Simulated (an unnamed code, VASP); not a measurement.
# CeHf3O8: VASP beside the unnamed code

```
Ce Hf O
1.0
     3.51456   -3.47943    0.00000
     3.51456    3.47943    0.00000
     0.00000    0.00000    6.67338
Ce Hf O
1 3 8
Cartesian
  3.5146 0.0000 3.3367
  0.0000 0.0000 5.0463
  0.0000 0.0000 1.6270
  3.5146 0.0000 0.0000
  1.3673 0.0000 0.0000
  1.2772 0.0000 3.3367
  3.5146 -1.3846 5.1158
  3.5146 -1.3846 1.5576
  3.5146 1.3846 5.1158
  3.5146 1.3846 1.5576
  5.6618 0.0000 0.0000
  5.7519 0.0000 3.3367
```

Alike in both runs: functional PBE; k mesh 4 × 4 × 4; occupations gaussian, width 0.1 eV; no spin polarisation.

The unnamed code relaxed the structure, and its values are those at the end. VASP's run is a single point on that final structure, the one shown.

|  | VASP | unnamed code |
| --- | --- | --- |
| version | VASP 6.6.1 | unnamed code |
| potentials or method | VASP PAW PBE potentials, release 64 (Ce, Hf_pv, O) | scalar-relativistic, plane waves, PAW |
| plane-wave cutoff (eV) | 520 | 420 |
| valence electrons in the cell | 90 | 138 |

The unnamed code gave:

```
gap on the k mesh at the Fermi level (eV) : 1.81
least direct gap on the mesh (eV)         : 1.85
pressure (GPa)                            : 0.1
rms of the force components (eV/Å)        : 0.009
```

**Question.** Estimate VASP's values.

**Answer.** gap on the k mesh at the Fermi level (eV): 1.74; least direct gap on the mesh (eV): 1.78; pressure (GPa): -1.8; rms of the force components (eV/Å): 0.058.

VASP's potentials hold 90 valence electrons a cell and the unnamed code's 138, so a difference there can come from the potentials and not from the codes.

Neither program's run includes spin-orbit coupling.

How long it took:

|  | VASP | unnamed code |
| --- | --- | --- |
| wall time | not given | 146 s |
| run on | 1 core | 1 thread |
| processor | Intel Xeon 8259CL | Intel Xeon at 2.7 GHz |
| launch command | `mpirun -np 1 vasp_std > vasp.out` | `dft run input.yaml --threads 1 --pin off --max-ram 2560MiB --backend cpu --events-out ev --progress --plain --runs-dir out` |

Each run was timed once on a shared host, so it is rough. The unnamed code's time covers its whole relaxation, of 6 steps. The unnamed code was a development build.
